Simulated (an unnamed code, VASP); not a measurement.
# One calculation of WSe2, two programs

Contents of INCAR:

```
SYSTEM = WSe2
  PREC = Accurate
  ENCUT = 520
  EDIFF = 1E-6
  ISMEAR = 0
  SIGMA = 0.01
  LREAL = .False.
  LASPH = .True.
  NELM = 80
  ALGO = Normal
  ISIF = 2
  LWAVE = .False.
  LCHARG = .True.
  LDIPOL = .True.
  IDIPOL = 3
  DIPOL = 0.5 0.5 0.288
  LELF = .True.
  LVHAR = .True.
  LVACPOTAV = .True.
  NBANDS = 20
```

KPOINTS

```
regular mesh
0
Gamma
  12 12 1
  0 0 0
```

Contents of POSCAR:

```
WSe2
1.0
    3.3144224330      0.0000000000      0.0000000000
   -1.6572112165      2.8703740259      0.0000000000
    0.0000000000      0.0000000000     31.2377754424
W Se
1 2
Direct
    0.3333333333      0.6666666667      0.2881127056
    0.6666666667      0.3333333333      0.3412818168
    0.6666666667      0.3333333333      0.2349435944
```

Input for the unnamed code:

```yaml
crystal:
  lattice:
    - [3.314422433, 0.0, 0.0]
    - [-1.6572112165, 2.8703740259, 0.0]
    - [0.0, 0.0, 31.2377754424]
  atoms:
    - { symbol: W, position: [0.3333333333, 0.6666666667, 0.2881127056] }
    - { symbol: Se, position: [0.6666666667, 0.3333333333, 0.3412818168] }
    - { symbol: Se, position: [0.6666666667, 0.3333333333, 0.2349435944] }
  periodic: [true, true, false]
kpoints:
  mp_grid: { grid: [12, 12, 1] }
hamiltonian:
  xc: lda
scf:
  occupations: { method: fixed }
output:
  optics: { e_range: [0, 13], de: 0.05, sigma: 0.1, bands: auto }
```

Alike in both runs: task single point; functional LDA; k mesh 12 × 12 × 1; no spin polarisation.

|  | VASP | unnamed code |
| --- | --- | --- |
| version | VASP 6.6.1 | unnamed code |
| potentials or method | VASP PAW LDA potentials, release 64 (W_sv, Se) | plane waves, PAW |
| plane-wave cutoff (eV) | 520 | 420 |
| occupations | gaussian, width 0.01 eV | fixed |
| valence electrons in the cell | 26 | 46 |

```csv
,VASP,unnamed code,unnamed code less VASP
gap on the k mesh at the Fermi level (eV),1.52,1.52,-0.004
```

LDA's correlation is that of Perdew and Zunger in VASP and of Perdew and Wang (1992) in the unnamed code. VASP's potentials hold 26 valence electrons a cell and the unnamed code's 46, so a difference there can come from the potentials and not from the codes.

Neither program's run includes spin-orbit coupling.

Run times:

|  | unnamed code | VASP |
| --- | --- | --- |
| wall time | 179 s | not given |
| run on | 4 threads | 1 core |
| processor | Arm Neoverse V1 | Intel Xeon 6975P-C (Granite Rapids) |
| launch command | `dft run input.yaml --threads 4 --pin off --max-ram 5529MiB --backend cpu --events-out ev --progress --plain --runs-dir out` | `mpirun -np 1 vasp_std > vasp.out` |

Each time is that of a single run on a shared host, so it is rough. A run may also have computed things that aren't shown. The unnamed code was a development build. These times show the scale of the cost.
